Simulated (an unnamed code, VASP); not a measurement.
**Ti4W: VASP beside the unnamed code**

```
Ti W
1.0
    -2.29592    3.97514    0.00050
     2.29236   -1.32754   -4.61682
    -6.88490   -3.97355   -0.00635
Ti W
8 2
Direct
  0.65557 0.31005 0.55164
  0.15450 0.30999 0.05170
  0.84560 0.68994 0.94824
  0.34452 0.69009 0.44826
  0.52638 0.05614 0.84275
  0.02953 0.05617 0.34277
  0.97027 0.94383 0.65737
  0.47342 0.94383 0.15736
  0.25083 0.49994 0.74995
  0.74937 0.50002 0.24998
```

Change from the starting cell: cell x2, atoms moved at random (sigma 0.05 Å) and cell strained at random (1.5 %), then relaxed without symmetry.

Alike in both runs: functional PBE; k mesh 6 × 6 × 4; occupations gaussian, width 0.2 eV; no spin polarisation.

The unnamed code relaxed the structure, and its values are those at the end. VASP's run is a single point on that final structure, the one shown.

|  | VASP | unnamed code |
| --- | --- | --- |
| version | VASP 6.6.1 | unnamed code |
| potentials or method | VASP PAW PBE potentials, release 64 (Ti_sv, W_sv) | scalar-relativistic, plane waves, PAW |
| plane-wave cutoff (eV) | 550 | 420 |
| valence electrons in the cell | 124 | 124 |

VASP gave:

```
gap on the k mesh at the Fermi level (eV) : none
pressure (GPa)                            : -0.1
rms of the force components (eV/Å)        : 0.008
```

Problem. Estimate the unnamed code's values.

Solution. gap on the k mesh at the Fermi level (eV): none; pressure (GPa): 0.0; rms of the force components (eV/Å): 0.001.

A gap of «none» marks a metal or a gap that the smearing closes.

Spin-orbit coupling is off throughout.

Cost of the runs:

- unnamed code: 5.5 min of wall time on 1 thread of an Intel Xeon 6975P-C (Granite Rapids), started by `dft run input.yaml --threads 1 --pin off --max-ram 2560MiB --backend cpu --events-out ev --progress --plain --runs-dir out`.

Each time is that of a single run on a shared host, so it is rough. The unnamed code's time covers its whole relaxation, of 6 steps. The unnamed code was a development build. These times show the scale of the cost.
